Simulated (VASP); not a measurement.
Wanted: the native input for a VASP 6.6.1 run.

* Task: single point
* Functional: LDA
* Potentials or basis: VASP PAW LDA potentials, release 64 (Zn, S)
* Cutoff: 400 eV
* k mesh: 2 × 2 × 1
* Occupations: gaussian, width 0.01 eV
* Spin: no spin polarisation
* Dipole correction: no
* Further INCAR settings: ALGO = Normal; EDIFF = 1e-06; NBANDS = 46

The structure of ZnS lies in POSCAR:

```
ZnS
1.0
    3.8110000000      0.0000000000      0.0000000000
   -3.8110000000      6.6008456200      0.0000000000
    0.0000000000      0.0000000000      6.2340000000
Zn S
4 4
Direct
    0.3059964266      0.3211989981      0.0102037215
    0.6973854317      0.1757861139      0.5017776708
    0.3307909478      0.8415912627      0.0093288418
    0.6555268351      0.6575396926      0.5013026949
    0.3502422943      0.3313884502      0.3767757459
    0.6585405869      0.1655933289      0.8752297081
    0.3381540937      0.8341123724      0.3842805582
    0.6543162000      0.6633503118      0.8896385948
```

The input as run:

INCAR

```
  PREC = Accurate
  ENCUT = 400
  EDIFF = 1E-6
  ISMEAR = 0
  SIGMA = 0.01
  LREAL = F
  LASPH = T
  NELM = 120
  ALGO = Normal
  ISIF = 2
  LWAVE = F
  LCHARG = F
  NBANDS = 46
  GGA_COMPAT = F
```

KPOINTS

```
Automatic mesh
0
Gamma
  2 2 1
```

Potentials or basis: VASP PAW LDA potentials, release 64 (Zn, S).

The run is started by

```console
$ cat potpaw_LDA.64/Zn/POTCAR potpaw_LDA.64/S/POTCAR > POTCAR
$ mpirun -np 1 vasp_std > vasp.out
```

Results of the run:

- Pressure: -3.7 GPa
- Largest force: 0.704 eV/Å
- Band gap on the k mesh: 1.90 eV

Caveat: the k points lie up to 1.01 Å⁻¹ apart, too coarse for converged energies, forces and pressures.

Run time: 38 s on 1 thread of Intel Xeon 8259CL, with other jobs on the host, peak memory 0.18 GiB.
